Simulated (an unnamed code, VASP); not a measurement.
# One calculation of Si16C15, two programs

```
CELL_PARAMETERS angstrom
3.09412 -5.35917 0.00000
-6.18824 0.00000 0.00000
0.00000 0.00000 -10.12934
ATOMIC_POSITIONS crystal
Si 0.34326 0.18196 0.06497
Si 0.83333 0.16667 0.06216
Si 0.33333 0.66667 0.06216
Si 0.83333 0.66667 0.06216
Si 0.16667 0.33333 0.56216
Si 0.66667 0.33333 0.56216
Si 0.16667 0.83333 0.56216
Si 0.66667 0.83333 0.56216
Si 0.50320 0.48464 0.31497
Si 0.00000 0.50000 0.31210
Si 0.50009 0.02577 0.31399
Si 0.99647 0.00344 0.30961
Si 0.00000 0.00000 0.81210
Si 0.50000 0.00000 0.81210
Si 0.00000 0.50000 0.81210
Si 0.50000 0.50000 0.81210
C 0.83333 0.16667 0.25019
C 0.33333 0.66667 0.25019
C 0.83333 0.66667 0.25019
C 0.16667 0.33333 0.75019
C 0.66667 0.33333 0.75019
C 0.16667 0.83333 0.75019
C 0.66667 0.83333 0.75019
C 0.00000 0.00000 0.49955
C 0.50000 0.00000 0.49955
C 0.00000 0.50000 0.49955
C 0.50000 0.50000 0.49955
C 0.50000 0.00000 0.99955
C 0.00000 0.00000 0.99955
C 0.50000 0.50000 0.99955
C 0.00000 0.50000 0.99955
```

Change from the starting cell: C vacancy (site b), charge +0, atoms relaxed at the host's cell.

Alike in both runs: task relaxation of the atoms; functional PBE; k mesh 2 × 2 × 2; occupations gaussian, width 0.01 eV; no spin polarisation.

|  | VASP | unnamed code |
| --- | --- | --- |
| version | VASP 6.6.1 | unnamed code |
| potentials or method | VASP PAW PBE potentials, release 64 (Si, C) | scalar-relativistic, plane waves, PAW |
| plane-wave cutoff (eV) | 520 | 420 |
| valence electrons in the cell | 124 | 124 |

|  | VASP | unnamed code | unnamed code less VASP |
| --- | --- | --- | --- |
| gap on the k mesh at the Fermi level, each at its own relaxed structure (eV) | 0.19 | 0.20 | +0.004 |

The k mesh is coarse, so the values compare programs but aren't converged.

Run times:

|  | VASP | unnamed code |
| --- | --- | --- |
| wall time | not given | 12 s |
| run on | 4 cores (one MPI rank each) | 4 threads |
| processor | Intel Xeon Platinum 8488C (Sapphire Rapids) | Intel Xeon 6975P-C (Granite Rapids) |
| launch command | `mpirun -np 4 vasp_std > vasp.out` | `dft run input.yaml --threads 4 --pin off --max-ram 8192MiB --backend cpu --events-out ev --progress --plain --runs-dir out` |

Each time is that of a single run on a host shared with other jobs, which can slow it. The unnamed code's time covers its whole relaxation, of 5 steps. The unnamed code was a development build.
